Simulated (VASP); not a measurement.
# PN (Pm-3m) in VASP: notebook

Runs on PN. Level: PBE+D3(BJ). Tasks: single point, relaxation of cell and atoms.

Program: VASP 6.6.1. These are calculated values, not measurements. Logs are shortened: lines on timing, memory, paths and dates and some standing lists are left out, and cuts for length are marked.

## 1. The cell of the first run

It takes space group Pm-3m (No. 221, cubic). The conventional cell has a = 2.643 Å, b = 2.643 Å, c = 2.643 Å, α = 90.00°, β = 90.00°, γ = 90.00°. Within 3.0 Å of P (site symmetry m-3m) lie 8 N at 2.29 Å and 6 P at 2.64 Å. Within 3.0 Å of N (site symmetry m-3m) lie 8 P at 2.29 Å and 6 N at 2.64 Å.

## 2. Single point, PBE+D3(BJ)

File INCAR:

```
SYSTEM = PN
ALGO = Normal
EDIFF = 1E-6
ENCUT = 600
GGA = PE
GGA_COMPAT = .FALSE.
ISIF = 2
ISMEAR = 0
IVDW = 12
LASPH = .TRUE.
LCHARG = .FALSE.
LREAL = .FALSE.
LWAVE = .FALSE.
NBANDS = 12
NELM = 120
PREC = Accurate
SIGMA = 0.1
```

File KPOINTS:

```
k-points
0
G
  20 20 20
  0 0 0
```

File POSCAR:

```
PN
1.0
    2.6429868548      0.0000000000      0.0000000000
    0.0000000000      2.6429868548      0.0000000000
    0.0000000000      0.0000000000      2.6429868548
P N
1 1
Direct
    0.0000000000      0.0000000000      0.0000000000
    0.5000000000      0.5000000000      0.5000000000
```

Potentials or basis: VASP PAW PBE potentials, release 64 (P, N).

Run with:

```sh
$ cat potpaw_PBE.64/P/POTCAR potpaw_PBE.64/N/POTCAR > POTCAR
$ mpirun -np 1 vasp_std > vasp.out
```

OUTCAR:

```text
SYSTEM = PN
   EDIFF = 1E-6
   ENCUT = 600
   GGA = PE
   ISIF = 2
   ISMEAR = 0
   IVDW = 12
   LASPH = .TRUE.
   LREAL = .FALSE.
   NELM = 120
   PREC = Accurate
 IVDW          = 12

 ion  position               nearest neighbor table
   1  0.000  0.000  0.000-   2 2.29   2 2.29   2 2.29   2 2.29   2 2.29   2 2.29   2 2.29   2 2.29

   2  0.500  0.500  0.500-   1 2.29   1 2.29   1 2.29   1 2.29   1 2.29   1 2.29   1 2.29   1 2.29

  LATTYP: Found a simple cubic cell.
 ALAT       =     2.6429868548

  Lattice vectors:

 A1 = (   2.6429868548,   0.0000000000,   0.0000000000)
 A2 = (   0.0000000000,   2.6429868548,   0.0000000000)
 A3 = (   0.0000000000,   0.0000000000,   2.6429868548)

Analysis of symmetry for initial positions (statically):
=====================================================================
 Subroutine PRICEL returns:
 Original cell was already a primitive cell.

 Routine SETGRP: Setting up the symmetry group for a
 simple cubic supercell.

 Subroutine GETGRP returns: Found 48 space group operations
 (whereof 48 operations were pure point group operations)
 out of a pool of 48 trial point group operations.

The static configuration has the point symmetry O_h .

Analysis of symmetry for dynamics (positions and initial velocities):
=====================================================================
 Subroutine PRICEL returns:
 Original cell was already a primitive cell.

 Routine SETGRP: Setting up the symmetry group for a
 simple cubic supercell.

 Subroutine GETGRP returns: Found 48 space group operations
 (whereof 48 operations were pure point group operations)
 out of a pool of 48 trial point group operations.

The dynamic configuration has the point symmetry O_h .

 Subroutine INISYM returns: Found 48 space group operations
 (whereof 48 operations are pure point group operations),
 and found     1 'primitive' translations

----------------------------------------------------------------------------------------

                                     Primitive cell

  volume of cell :      18.4623

  direct lattice vectors                    reciprocal lattice vectors
     2.642986855  0.000000000  0.000000000     0.378359808  0.000000000  0.000000000
     0.000000000  2.642986855  0.000000000     0.000000000  0.378359808  0.000000000
     0.000000000  0.000000000  2.642986855     0.000000000  0.000000000  0.378359808

  length of vectors
     2.642986855  2.642986855  2.642986855     0.378359808  0.378359808  0.378359808

  position of ions in fractional coordinates (direct lattice)
     0.000000000  0.000000000  0.000000000
     0.500000000  0.500000000  0.500000000

  ion indices of the primitive-cell ions
   primitive index   ion index
                 1           1
                 2           2

----------------------------------------------------------------------------------------

 KPOINTS: k-points

Automatic generation of k-mesh.
 Grid dimensions read from file:
 generate k-points for:   20   20   20

 Generating k-lattice:

  Cartesian coordinates                     Fractional coordinates (reciprocal lattice)
     0.018917990  0.000000000  0.000000000     0.050000000  0.000000000  0.000000000
     0.000000000  0.018917990  0.000000000     0.000000000  0.050000000  0.000000000
     0.000000000  0.000000000  0.018917990     0.000000000  0.000000000  0.050000000

  Length of vectors
     0.018917990  0.018917990  0.018917990

  Shift w.r.t. Gamma in fractional coordinates (k-lattice)
     0.000000000  0.000000000  0.000000000

 Subroutine IBZKPT returns following result:
 ===========================================

 Found    286 irreducible k-points:

 Following reciprocal coordinates:
            Coordinates               Weight
  0.000000  0.000000  0.000000      1.000000
  0.050000  0.000000  0.000000      6.000000
  0.100000  0.000000  0.000000      6.000000
  0.150000  0.000000  0.000000      6.000000
  0.200000  0.000000  0.000000      6.000000
  0.250000  0.000000  0.000000      6.000000
[... 16 lines left out ...]
  0.150000  0.100000  0.000000     24.000000
  0.200000  0.100000  0.000000     24.000000
 [... further k-points ...]
   k-points           NKPTS =    286   k-points in BZ     NKDIM =    286   number of bands    NBANDS=     12
   number of dos      NEDOS =    301   number of ions     NIONS =      2
   total plane-waves  NPLWV =  13824
   dimension x,y,z NGX =    24 NGY =   24 NGZ =   24
   dimension x,y,z NGXF=    48 NGYF=   48 NGZF=   48
   ions per type =               1   1
   NGX,Y,Z   is equivalent  to a cutoff of  15.10, 15.10, 15.10 a.u.
   NGXF,Y,Z  is equivalent  to a cutoff of  30.19, 30.19, 30.19 a.u.
 SYSTEM =  PN
   PREC   = accura    normal or accurate (medium, high low for compatibility)
   ISTART =      0    job   : 0-new  1-cont  2-samecut
   ICHARG =      2    charge: 1-file 2-atom 10-const
   ISPIN  =      1    spin polarized calculation?
   LNONCOLLINEAR =      F non collinear calculations
   LSORBIT =      F    spin-orbit coupling
   LASPH  =      T    aspherical Exc in radial PAW
   ENCUT  =  600.0 eV  44.10 Ry    6.64 a.u.   5.28  5.28  5.28*2*pi/ulx,y,z
   NELM   =    120;   NELMIN=  2; NELMDL= -5     # of ELM steps
   EDIFF  = 0.1E-05   stopping-criterion for ELM
   LREAL  =      F    real-space projection
[... 7 lines left out ...]
   TEBEG  =    0.0;   TEEND  =   0.0 temperature during run
   PSTRESS=    0.0 pullay stress
   NELECT =      10.0000    total number of electrons
   NUPDOWN=      -1.0000    fix difference up-down
   EMIN   =  10.00;   EMAX   =-10.00  energy-range for DOS
   EFERMI =   0.00;   METHOD = LEGACY
   ISMEAR =     0;   SIGMA  =   0.10  broadening in eV -4-tet -1-fermi 0-gaus
   EFERMI_NEDOS =   21; number of points for ismear=-14 and -15
   IALGO  =     38    algorithm
   IMIX   =      4    mixing-type and parameters
     AMIX     =   0.40;   BMIX     =  1.00
     AMIX_MAG =   1.60;   BMIX_MAG =  1.00
  volume/ion in A,a.u.               =       9.23        62.29
  Fermi-wavevector in a.u.,A,eV,Ry     =   1.334483  2.521808 24.229878  1.780846
  Thomas-Fermi vector in A             =   2.463261
   LORBIT       =      0    0 simple, 1 ext, 2 COOP (PROOUT), +10 PAW based schemes
   GGA     = PE    functional components
   LHFCALC =     F    Hartree Fock is set to
   AEXX    =    0.0000 exact exchange contribution
   IVDW    =    12    specifies the selected vdW correction
   LEPSILON=     F    determine dielectric tensor
   LRPA    =     F    only Hartree local field effects (RPA)
 non-spin polarized calculation
 Gauss-broadening in eV      SIGMA  =   0.10
  energy-cutoff  :      600.00
  volume of cell :       18.46
 maximum number of plane-waves:       632
 NGX is ok and might be reduce to    24

 number of electron      10.0000000 magnetization

 number of electron       9.9999999 magnetization

 Free energy of the ion-electron system (eV)
  ---------------------------------------------------
  ext. energy  EPLUGINS =         0.00000000
  ---------------------------------------------------
  free energy    TOTEN  =       -10.04790876 eV

  energy without entropy =      -10.04484892  energy(sigma->0) =      -10.04637884

 E-fermi :  10.7905     XC(G=0): -12.6841

 val. band max:       10.7893656718   @ k =   0.2500   0.1500   0.0000
 cond. band min:      10.8019900708   @ k =   0.4000   0.4000   0.2500
 fundamental gap:      0.0126243991
 Fermi energy:        10.7904865052

 k-point     1 :       0.0000    0.0000    0.0000
  band No.  band energies     occupation
      1      -9.1041      2.00000
      2       5.1616      2.00000
      3       7.6986      2.00000
      4       7.6986      2.00000
      5       7.6986      2.00000
      6      15.8052      0.00000
      7      15.8052      0.00000
      8      18.4939      0.00000
      9      18.4939      0.00000
     10      18.4939      0.00000
     11      30.0056      0.00000
     12      30.0056      0.00000

 k-point     2 :       0.0500    0.0000    0.0000
  band No.  band energies     occupation
      1      -9.0584      2.00000
      2       4.8986      2.00000
      3       7.7324      2.00000
      4       7.7324      2.00000
      5       7.7656      2.00000
      6      15.8503      0.00000
      7      15.9182      0.00000
      8      18.4242      0.00000
      9      18.4242      0.00000
     10      18.5851      0.00000
     11      29.8925      0.00000
     12      29.9154      0.00000

 k-point     3 :       0.1000    0.0000    0.0000
  band No.  band energies     occupation
      1      -8.9215      2.00000
      2       4.2069      2.00000
      3       7.8329      2.00000
      4       7.8329      2.00000
      5       7.9318      2.00000
      6      15.9845      0.00000
      7      16.0765      0.00000
      8      18.2179      0.00000
      9      18.2179      0.00000
     10      18.9842      0.00000
     11      29.6050      0.00000
     12      29.6052      0.00000
[... 286 lines left out ...]
 k-point    23 :       0.1500    0.1000    0.0000
  band No.  band energies     occupation
      1      -8.5133      2.00000
      2       3.1318      2.00000
      3       6.3722      2.00000
      4       8.1267      2.00000
      5       9.4314      2.00000
      6      15.5320      0.00000
      7      16.3382      0.00000
      8      17.7246      0.00000
      9      18.1829      0.00000
     10      20.5155      0.00000
     11      28.3312      0.00000
     12      28.3989      0.00000

 k-point    24 :       0.2000    0.1000    0.0000
  band No.  band energies     occupation
      1      -8.1993      2.00000
      2       2.2089      2.00000
      3       6.3739      2.00000
      4       8.3446      2.00000
      5       9.8230      2.00000
      6      14.9450      0.00000
      7      16.2999      0.00000
      8      17.3521      0.00000
      9      18.4112      0.00000
     10      21.6958      0.00000
     11      27.7510      0.00000
     12      28.0252      0.00000

 [... further k-points ...]

------------------------ aborting loop because EDIFF is reached ----------------------------------------

 Edisp (eV)   -0.71485

 E8    (eV) :    -0.2440

  FORCE on cell =-STRESS in cart. coord.  units (eV):
  Direction    XX          YY          ZZ          XY          YZ          ZX
  --------------------------------------------------------------------------------------
  -------------------------------------------------------------------------------------
  Total      -0.04954    -0.04954    -0.04954     0.00000     0.00000     0.00000
  in kB      -4.29931    -4.29931    -4.29931     0.00000     0.00000     0.00000
  external pressure =       -4.30 kB  Pullay stress =        0.00 kB

 VOLUME and BASIS-vectors are now :
 -----------------------------------------------------------------------------
  energy-cutoff  :      600.00
  volume of cell :       18.46
      direct lattice vectors                 reciprocal lattice vectors
     2.642986855  0.000000000  0.000000000     0.378359808  0.000000000  0.000000000
     0.000000000  2.642986855  0.000000000     0.000000000  0.378359808  0.000000000
     0.000000000  0.000000000  2.642986855     0.000000000  0.000000000  0.378359808

 POSITION                                       TOTAL-FORCE (eV/Angst)
 -----------------------------------------------------------------------------------
      0.00000      0.00000      0.00000         0.000000      0.000000      0.000000
      1.32149      1.32149      1.32149         0.000000      0.000000      0.000000
 -----------------------------------------------------------------------------------
    total drift:                                0.000000     -0.000000     -0.000000

  FREE ENERGIE OF THE ION-ELECTRON SYSTEM (eV)
  ---------------------------------------------------
  free  energy   TOTEN  =       -10.7627587986 eV

  energy  without entropy=      -10.7596989568  energy(sigma->0) =      -10.76122888
```

It took 27 s on 1 thread of Intel Xeon 8259CL, shared host; peak memory 0.2 GiB.

What came out:

* Free energy: -10.7628 eV
* Pressure: -0.4 GPa
* Band gap on the k mesh: zero (bands 5 and 6 overlap by 4.62 eV)
* Dispersion energy per atom: -0.357 eV

## 3. Relaxation of cell and atoms, PBE+D3(BJ)

File INCAR:

```
SYSTEM = PN
ALGO = Normal ; EDIFF = 1E-7
EDIFFG = -0.01 ; ENCUT = 600
GGA = PE ; GGA_COMPAT = .False.
IBRION = 2 ; ISIF = 3
ISMEAR = 0 ; IVDW = 12
LASPH = .True. ; LCHARG = .False.
LREAL = .False. ; LWAVE = .False.
NELM = 120 ; NELMIN = 4
NSW = 100 ; PREC = Accurate
SIGMA = 0.1
```

File KPOINTS:

```
k-points
0
Gamma
  20 20 20
  0 0 0
```

File POSCAR:

```
PN
1.0
    2.6414599565      0.0000000000      0.0000000000
    0.0000000000      2.6414599565      0.0000000000
    0.0000000000      0.0000000000      2.6414599565
P N
1 1
Direct
    0.0000000000      0.0000000000      0.0000000000
    0.5000000000      0.5000000000      0.5000000000
```

Potentials or basis: VASP PAW PBE potentials, release 64 (P, N).

Run with:

```sh
$ cat potpaw_PBE.64/P/POTCAR potpaw_PBE.64/N/POTCAR > POTCAR
$ mpirun -np 1 vasp_std > vasp.out
```

OUTCAR:

```text
SYSTEM = PN
   EDIFF = 1E-7
   EDIFFG = -0.01
   ENCUT = 600
   GGA = PE
   IBRION = 2
   ISIF = 3
   ISMEAR = 0
   IVDW = 12
   LASPH = .True.
   LREAL = .False.
   NELM = 120
   NELMIN = 4
   NSW = 100
   PREC = Accurate
 IVDW          = 12

 ion  position               nearest neighbor table
   1  0.000  0.000  0.000-   2 2.29   2 2.29   2 2.29   2 2.29   2 2.29   2 2.29   2 2.29   2 2.29

   2  0.500  0.500  0.500-   1 2.29   1 2.29   1 2.29   1 2.29   1 2.29   1 2.29   1 2.29   1 2.29

  LATTYP: Found a simple cubic cell.
 ALAT       =     2.6414599565

  Lattice vectors:

 A1 = (   2.6414599565,   0.0000000000,   0.0000000000)
 A2 = (   0.0000000000,   2.6414599565,   0.0000000000)
 A3 = (   0.0000000000,   0.0000000000,   2.6414599565)

Analysis of symmetry for initial positions (statically):
=====================================================================
 Subroutine PRICEL returns:
 Original cell was already a primitive cell.

 Routine SETGRP: Setting up the symmetry group for a
 simple cubic supercell.

 Subroutine GETGRP returns: Found 48 space group operations
 (whereof 48 operations were pure point group operations)
 out of a pool of 48 trial point group operations.

The static configuration has the point symmetry O_h .

Analysis of symmetry for dynamics (positions and initial velocities):
=====================================================================
 Subroutine PRICEL returns:
 Original cell was already a primitive cell.

 Routine SETGRP: Setting up the symmetry group for a
 simple cubic supercell.

 Subroutine GETGRP returns: Found 48 space group operations
 (whereof 48 operations were pure point group operations)
 out of a pool of 48 trial point group operations.

The dynamic configuration has the point symmetry O_h .

 Subroutine INISYM returns: Found 48 space group operations
 (whereof 48 operations are pure point group operations),
 and found     1 'primitive' translations

[... 122 lines left out ...]
   IVDW    =    12    specifies the selected vdW correction
   LEPSILON=     F    determine dielectric tensor
   LRPA    =     F    only Hartree local field effects (RPA)
 conjugate gradient relaxation of ions
 non-spin polarized calculation
 Gauss-broadening in eV      SIGMA  =   0.10
  energy-cutoff  :      600.00
  volume of cell :       18.43
 maximum number of plane-waves:       628
 NGX is ok and might be reduce to    24

 number of electron      10.0000000 magnetization

 number of electron       9.9999999 magnetization

 Free energy of the ion-electron system (eV)
  ---------------------------------------------------
  ext. energy  EPLUGINS =         0.00000000
  ---------------------------------------------------
  free energy    TOTEN  =       -10.04666107 eV

  energy without entropy =      -10.04360542  energy(sigma->0) =      -10.04513324

 E-fermi :  10.8198     XC(G=0): -12.6926

 val. band max:       10.8036555239   @ k =   0.4000   0.1500   0.0000
 cond. band min:      10.8207864532   @ k =   0.2500   0.1500   0.0000
 fundamental gap:      0.0171309293
 Fermi energy:        10.8198464391

 k-point     1 :       0.0000    0.0000    0.0000
  band No.  band energies     occupation
      1      -9.0988      2.00000
      2       5.2013      2.00000
      3       7.7195      2.00000
      4       7.7195      2.00000
      5       7.7195      2.00000
      6      15.8263      0.00000
      7      15.8263      0.00000
      8      18.5385      0.00000
      9      18.5385      0.00000
[... 265 lines left out ...]
 k-point    24 :       0.2000    0.1000    0.0000
  band No.  band energies     occupation
      1      -8.1927      2.00000
      2       2.2341      2.00000
      3       6.3942      2.00000
      4       8.3663      2.00000
      5       9.8531      2.00000
      6      14.9801      0.00000
      7      16.3326      0.00000
      8      17.3938      0.00000
      9      18.4438      0.00000

 [... further k-points ...]

------------------------ aborting loop because EDIFF is reached ----------------------------------------

 Edisp (eV)   -0.71611

 E8    (eV) :    -0.2444

  FORCE on cell =-STRESS in cart. coord.  units (eV):
  Direction    XX          YY          ZZ          XY          YZ          ZX
  --------------------------------------------------------------------------------------
  -------------------------------------------------------------------------------------
  Total      -0.01635    -0.01635    -0.01635    -0.00000    -0.00000     0.00000
  in kB      -1.42162    -1.42162    -1.42162    -0.00000    -0.00000     0.00000
  external pressure =       -1.42 kB  Pullay stress =        0.00 kB

 VOLUME and BASIS-vectors are now :
 -----------------------------------------------------------------------------
  energy-cutoff  :      600.00
  volume of cell :       18.43
      direct lattice vectors                 reciprocal lattice vectors
     2.641459956  0.000000000  0.000000000     0.378578520  0.000000000  0.000000000
     0.000000000  2.641459956  0.000000000     0.000000000  0.378578520  0.000000000
     0.000000000  0.000000000  2.641459956     0.000000000  0.000000000  0.378578520

 POSITION                                       TOTAL-FORCE (eV/Angst)
 -----------------------------------------------------------------------------------
      0.00000      0.00000      0.00000         0.000000      0.000000      0.000000
      1.32073      1.32073      1.32073         0.000000      0.000000      0.000000
 -----------------------------------------------------------------------------------
    total drift:                                0.000000     -0.000000     -0.000000

  FREE ENERGIE OF THE ION-ELECTRON SYSTEM (eV)
  ---------------------------------------------------
  free  energy   TOTEN  =       -10.7627758378 eV

  energy  without entropy=      -10.7597201902  energy(sigma->0) =      -10.76124801

 reached required accuracy - stopping structural energy minimisation
```

CONTCAR:

```text
PN
   1.00000000000000
     2.6414599564999999    0.0000000000000000    0.0000000000000000
     0.0000000000000000    2.6414599564999999    0.0000000000000000
     0.0000000000000000    0.0000000000000000    2.6414599564999999
  P               N
     1     1
Direct
     0.0000000000000000    0.0000000000000000    0.0000000000000000
     0.5000000000000000    0.5000000000000000    0.5000000000000000

  0.00000000E+00  0.00000000E+00  0.00000000E+00
  0.00000000E+00  0.00000000E+00  0.00000000E+00
```

It took 24 s on 1 thread of Intel Xeon 8259CL, shared host; peak memory 0.19 GiB.

Results:

```yaml
Free_energy: -10.7628 eV
Pressure_after_relaxing: -0.1 GPa
Band_gap_on_the_k_mesh: zero (bands 5 and 6 overlap by 4.63 eV)
Dispersion_energy_per_atom: -0.358 eV
```

Final structure:
```yaml
crystal:
  lattice:
    - [2.64146, 0.00000, 0.00000]
    - [0.00000, 2.64146, 0.00000]
    - [0.00000, 0.00000, 2.64146]
  atoms:
    - { symbol: P, position: [0.00000, 0.00000, 0.00000] }
    - { symbol: N, position: [0.50000, 0.50000, 0.50000] }
```

Caveat: the relaxation stopped at its first step, so nothing moved.
